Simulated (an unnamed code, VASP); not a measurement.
# One calculation of CsLiCr2Te2S3, two programs

```
Cs Li Cr Te S
1.0
     3.42162   -5.18069    0.00784
     3.42162    5.18069    0.00784
    -2.90411    0.00000    7.43093
Cs Li Cr Te S
1 1 2 2 3
Direct
  0.09374 0.09374 0.00853
  0.58875 0.58875 0.55336
  0.05646 0.46755 0.55790
  0.46755 0.05646 0.55790
  0.56486 0.87357 0.29035
  0.87357 0.56486 0.29035
  0.81151 0.39697 0.73347
  0.39697 0.81151 0.73347
  0.21404 0.21404 0.48371
```

Alike in both runs: functional PBE; k mesh 6 × 6 × 4; occupations gaussian, width 0.1 eV; collinear spin.

The unnamed code relaxed the structure, and its values are those at the end. VASP's run is a single point on that final structure, the one shown.

```csv
,VASP,unnamed code
version,VASP 6.6.1,unnamed code
potentials or method,"VASP PAW PBE potentials, release 64 (Cs_sv, Li_sv, Cr_pv, Te, S)","scalar-relativistic, plane waves, PAW"
plane-wave cutoff (eV),520,420
valence electrons in the cell,66,90
```

The unnamed code gave:

```
gap on the k mesh at the Fermi level (eV)                     : none
rms of the force components (eV/Å)                            : 0.002
net moment per atom (μB)                                      : 0.44
size of the moment on the site where the two differ most (μB) : 2.02
```

Task: Which values does VASP return?

Result: gap on the k mesh at the Fermi level (eV): none; rms of the force components (eV/Å): 0.004; net moment per atom (μB): 0.44; size of the moment on the site where the two differ most (μB): 2.27.

Site moments also hang on the region over which each program counts them. A gap of «none» marks a metal or a gap that the smearing closes. VASP's potentials hold 66 valence electrons a cell and the unnamed code's 90, so a difference there can come from the potentials and not from the codes.

Spin-orbit coupling is off throughout. Noted on VASP's run: the cutoff is under 1.25 times that of the potentials, so the pressure is a little rough.

Time and hardware:

|  | unnamed code | VASP |
| --- | --- | --- |
| wall time | 13 min | not given |
| run on | 1 thread | 4 cores (one MPI rank each) |
| processor | Intel Xeon Platinum 8488C (Sapphire Rapids) | AMD EPYC 9R45 (Zen 5) |
| launch command | `dft run input.yaml --threads 1 --pin off --max-ram 2816MiB --backend cpu --events-out ev --progress --plain --runs-dir out` | `mpirun -np 4 vasp_std > vasp.out` |

Each run was timed once on a host shared with other jobs, which can slow it. The unnamed code's time covers its whole relaxation, of 6 steps. The unnamed code was a development build.
